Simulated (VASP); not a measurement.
# BeGaH3: single point with PBE

BeGaH3:

```
Be Ga H
1.0
     3.41369    0.00000    0.00000
     0.00000    3.41369    0.00000
     0.00000    0.00000    3.41369
Be Ga H
1 1 3
Direct
  0.00000 0.00000 0.00000
  0.50000 0.50000 0.50000
  0.00000 0.00000 0.50000
  0.50000 0.00000 0.00000
  0.00000 0.50000 0.00000
```

The cell was generated, and may not be a known phase.

| Item | Value |
| --- | --- |
| Program | VASP 6.6.1 |
| Task | single point |
| Functional | PBE |
| Potentials or basis | VASP PAW PBE potentials, release 64 (Be, Ga_d, H) |
| Cutoff | 600 eV |
| k mesh | 6 × 6 × 6 |
| Occupations | gaussian, width 0.1 eV |
| Spin | no spin polarisation |
| Dipole correction | no |
| Further INCAR settings | ALGO = Normal; EDIFF = 1e-06; NBANDS = 17 |

```
Pressure               : 2.1 GPa
Band gap on the k mesh : zero (bands 9 and 10 overlap by 1.13 eV)
```

Levels at points of the mesh, in eV from the Fermi level:
```tsv
k point	band 6	band 7	band 8	band 9	band 10	band 11	band 12	band 13
(0.00, 0.00, 0.00)	-12.05	-1.66	-1.66	0.39	0.57	0.57	0.57	9.35
(0.50, 0.00, 0.00)	-9.08	-9.06	-1.12	0.25	3.09	3.09	4.43	4.43
(0.50, 0.50, 0.00)	-6.83	-6.83	-5.87	-5.04	4.20	4.70	4.70	6.07
(0.50, 0.50, 0.50)	-5.21	-5.21	-5.21	-2.72	-0.75	-0.75	-0.75	-0.31
```

It took 21 s on 1 thread of Intel Xeon 8481C (shared host), peak memory 0.16 GiB.
